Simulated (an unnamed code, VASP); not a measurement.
Two plane-wave programs on TiClF

INCAR

```
PREC = Accurate ; ENCUT = 600
EDIFF = 1E-6 ; ISMEAR = 0
SIGMA = 0.1 ; LREAL = False
LASPH = True ; NELM = 150
ALGO = Normal ; ISIF = 3
LWAVE = False ; LCHARG = False
ISPIN = 2 ; MAGMOM = 1 0 0
LORBIT = 11 ; LMAXMIX = 4
GGA = PE ; IBRION = 2
NSW = 90 ; EDIFFG = -0.04
```

KPOINTS

```
Automatic mesh
0
Gamma
  6 6 6
```

Contents of POSCAR:

```
TiClF
1.0
    4.3026230500      0.0000000000      0.0000000000
   -2.1513115200      3.7261808600      0.0000000000
    0.0000000000      0.0000000000      3.4504713300
Ti Cl F
1 1 1
Direct
    0.3333333300      0.6666666700      0.5000000000
    0.0000000000      0.0000000000      0.5000000000
    0.6666666700      0.3333333300      0.0000000000
```

Input for the unnamed code:

```yaml
crystal:
  lattice:
    - [4.30262305, 0.0, 0.0]
    - [-2.15131152, 3.72618086, 0.0]
    - [0.0, 0.0, 3.45047133]
  atoms:
    - { symbol: Ti, position: [0.33333333, 0.66666667, 0.5], spin: 1.0 }
    - { symbol: Cl, position: [0.0, 0.0, 0.5] }
    - { symbol: F, position: [0.66666667, 0.33333333, 0.0] }
basis:
  ecutwfc: 420
kpoints:
  mp_grid: { grid: [6, 6, 6] }
hamiltonian:
  xc: pbe
scf:
  occupations: { method: gaussian, width: 0.1 }
  lower_state_search: "off"
output:
  forces: true
  stress: true
  eigenvalues: true
  populations: true
magnetization:
  spin_polarized: true
relax:
  adjacent_minimum: "off"
  f_tol: 0.04
  max_steps: 70
  cell: { stress_tol: 0.4 }
```

Change from the starting cell: species swapped into the HoAlGa type (P-6m2, No. 187).

Alike in both runs: task relaxation of cell and atoms; functional PBE; k mesh 6 × 6 × 6; occupations gaussian, width 0.1 eV; collinear spin.

```csv
,VASP,unnamed code
version,VASP 6.6.1,unnamed code
potentials or method,"VASP PAW PBE potentials, release 64 (Ti_sv, Cl, F)","scalar-relativistic, plane waves, PAW"
plane-wave cutoff (eV),600,420
valence electrons in the cell,26,26
```

The unnamed code gave:

```
gap on the k mesh at the Fermi level, each at its own relaxed structure (eV)  : none
net moment per atom (μB)                                                      : 0.64
size of the moment on the site where the two differ most (μB)                 : 1.34
relaxed volume (Å³/atom)                                                      : 16.06
relaxed length of the cell vector where the two differ most in proportion (Å) : 3.253
```

**Question.** Estimate VASP's values.

**Answer.** gap on the k mesh at the Fermi level, each at its own relaxed structure (eV): none; net moment per atom (μB): 0.31; size of the moment on the site where the two differ most (μB): 0.74; relaxed volume (Å³/atom): 15.07; relaxed length of the cell vector where the two differ most in proportion (Å): 3.018.

The net moments are unlike, so the other rows may belong to different states. Site moments also hang on the region over which each program counts them. A gap of «none» marks a metal or a gap that the smearing closes.

Noted on VASP's run: the volume moved by over 15 %.

Run times:

- unnamed code: 30 s of wall time on 1 thread of an Intel Xeon at 2.7 GHz, started by `dft run input.yaml --threads 1 --pin off --max-ram 2560MiB --backend cpu --events-out ev --progress --plain --runs-dir out`.

Each time is that of a single run on a shared host, so it is rough. The unnamed code's time covers its whole relaxation, of 4 steps. The unnamed code was a development build. These times show the scale of the cost.
